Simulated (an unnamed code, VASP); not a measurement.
One calculation of SnO, two programs

```xyz
8
Lattice="3.8202 0.0000 0.0000 0.0000 3.8202 0.0000 0.0000 0.0000 22.2261" Properties=species:S:1:pos:R:3 pbc="T T T"
Sn    2.8651    0.9550    4.5000
Sn    0.9550    2.8651    6.8630
Sn    2.3876    4.2977   10.6330
Sn    4.2977    2.3876   12.9961
O     0.9550    0.9550    5.6815
O     2.8651    2.8651    5.6815
O     4.2977    4.2977   11.8146
O     2.3876    2.3876   11.8146
```

Alike in both runs: task single point; functional PBE; dispersion D3(BJ); k mesh 7 × 7 × 1; occupations gaussian, width 0.05 eV; no spin polarisation.

```csv
,VASP,unnamed code
version,VASP 6.6.1,unnamed code
potentials or method,"VASP PAW PBE potentials, release 64 (Sn_d, O)","scalar-relativistic, plane waves, PAW"
plane-wave cutoff (eV),520,420
valence electrons in the cell,80,80
```

```tsv
	VASP	unnamed code	unnamed code less VASP
gap on the k mesh at the Fermi level (eV)	2.38	2.39	+0.008
rms of the force components (eV/Å)	0.056	0.028	-0.0276
```

Cost of the runs:

|  | VASP | unnamed code |
| --- | --- | --- |
| wall time | not given | 4.8 s |
| run on | 1 core | 2 threads |
| processor | virtual AMD Turin | AMD EPYC 9R45 (Zen 5) |
| launch command | `mpirun -np 1 vasp_std > vasp.out` | `dft run input.yaml --threads 2 --pin off --max-ram 6144MiB --backend cpu --events-out ev --progress --plain --runs-dir out` |

Each run was timed once on a host shared with other jobs, which can slow it. A time includes anything else that the run computed. The unnamed code was a development build. These times show the scale of the cost.
